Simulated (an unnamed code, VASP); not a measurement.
## TiH3 in VASP and in the unnamed code

File POSCAR:

```
TiH3
1.0
   -1.5438317712      1.5438317712      3.4485592811
    1.5438317712     -1.5438317712      3.4485592811
    1.5438317712      1.5438317712     -3.4485592811
Ti H
1 3
Direct
    0.0000000000      0.0000000000      0.0000000000
    0.5000000000      0.5000000000      0.0000000000
    0.2500000000      0.7500000000      0.5000000000
    0.7500000000      0.2500000000      0.5000000000
```

Contents of INCAR.step1:

```
SYSTEM = TiH3
PREC     = Accurate       ! precision mode
ENCUT    = 600            ! plane-wave cutoff, eV
ISMEAR   = 0              ! smearing method
SIGMA    = 0.1            ! smearing width, eV
LREAL    = .FALSE.        ! projectors in reciprocal space
LASPH    = .TRUE.         ! aspherical terms in the spheres
NELM     = 60             ! most SCF steps
GGA      = PE             ! functional
ALGO     = Normal         ! electronic algorithm
EDIFF    = 1E-4           ! SCF threshold, eV
LWAVE    = .TRUE.         ! write WAVECAR
LCHARG   = .FALSE.        ! write CHGCAR
```

The input INCAR.step2:

```
SYSTEM = TiH3
PREC     = Accurate       ! precision mode
ENCUT    = 600            ! plane-wave cutoff, eV
EDIFF    = 1E-7           ! SCF threshold, eV
ISMEAR   = 0              ! smearing method
SIGMA    = 0.1            ! smearing width, eV
LREAL    = .FALSE.        ! projectors in reciprocal space
LASPH    = .TRUE.         ! aspherical terms in the spheres
NELM     = 60             ! most SCF steps
ALGO     = Normal         ! electronic algorithm
ISIF     = 3              ! what is computed and relaxed
LWAVE    = .FALSE.        ! write WAVECAR
LCHARG   = .FALSE.        ! write CHGCAR
METAGGA  = R2SCAN         ! meta-GGA
LMIXTAU  = .TRUE.       
IBRION   = 2              ! ionic algorithm
NSW      = 90             ! ionic steps
EDIFFG   = -0.04          ! ionic threshold
ISTART   = 1
```

Contents of KPOINTS:

```
Automatic mesh
0
G
  8 8 8
  0 0 0
```

Input for the unnamed code:

```yaml
crystal:
  lattice:
    - [-1.5438317712, 1.5438317712, 3.4485592811]
    - [1.5438317712, -1.5438317712, 3.4485592811]
    - [1.5438317712, 1.5438317712, -3.4485592811]
  atoms:
    - { symbol: Ti, position: [0.0, 0.0, 0.0] }
    - { symbol: H, position: [0.5, 0.5, 0.0] }
    - { symbol: H, position: [0.25, 0.75, 0.5] }
    - { symbol: H, position: [0.75, 0.25, 0.5] }
basis:
  ecutwfc: 500
kpoints:
  mp_grid: { grid: [8, 8, 8] }
hamiltonian:
  xc: r2scan
scf:
  occupations: { method: gaussian, width: 0.1 }
  lower_state_search: "off"
output:
  forces: true
  stress: true
  eigenvalues: true
relax:
  adjacent_minimum: "off"
  f_tol: 0.04
  max_steps: 70
  cell: { stress_tol: 0.4 }
```

Alike in both runs: task relaxation of cell and atoms; functional r2SCAN; k mesh 8 × 8 × 8; occupations gaussian, width 0.1 eV; no spin polarisation.

|  | VASP | unnamed code |
| --- | --- | --- |
| version | VASP 6.6.1 | unnamed code |
| potentials or method | VASP PAW PBE potentials, release 64 (Ti_sv, H), cutoff 600 eV | scalar-relativistic, plane waves, PAW |
| valence electrons in the cell | 15 | 15 |

The unnamed code gave:

```
gap on the k mesh at the Fermi level, each at its own relaxed structure (eV)  : none
relaxed volume (Å³/atom)                                                      : 5.74
relaxed length of the cell vector where the two differ most in proportion (Å) : 3.439
```

Question: Which values does VASP return?

Answer: gap on the k mesh at the Fermi level, each at its own relaxed structure (eV): none; relaxed volume (Å³/atom): 5.74; relaxed length of the cell vector where the two differ most in proportion (Å): 3.443.

VASP's potentials were made for PBE, not for r2SCAN. A gap of «none» marks a metal or a gap that the smearing closes.

Noted on VASP's run: the volume moved by over 15 %.

How long it took:

|  | VASP | unnamed code |
| --- | --- | --- |
| wall time | not given | 36 s |
| run on | 1 core | 1 thread |
| processor | Intel Xeon 6975P-C (Granite Rapids) | Arm Neoverse V1 |
| launch command | `mpirun -np 1 vasp_std > vasp.out` | `dft run input.yaml --threads 1 --pin off --max-ram 2560MiB --backend cpu --events-out ev --progress --plain --runs-dir out` |

Each time is that of a single run on a host shared with other jobs, which can slow it. The unnamed code's time covers its whole relaxation, of 8 steps. The unnamed code was a development build. These times show the scale of the cost.
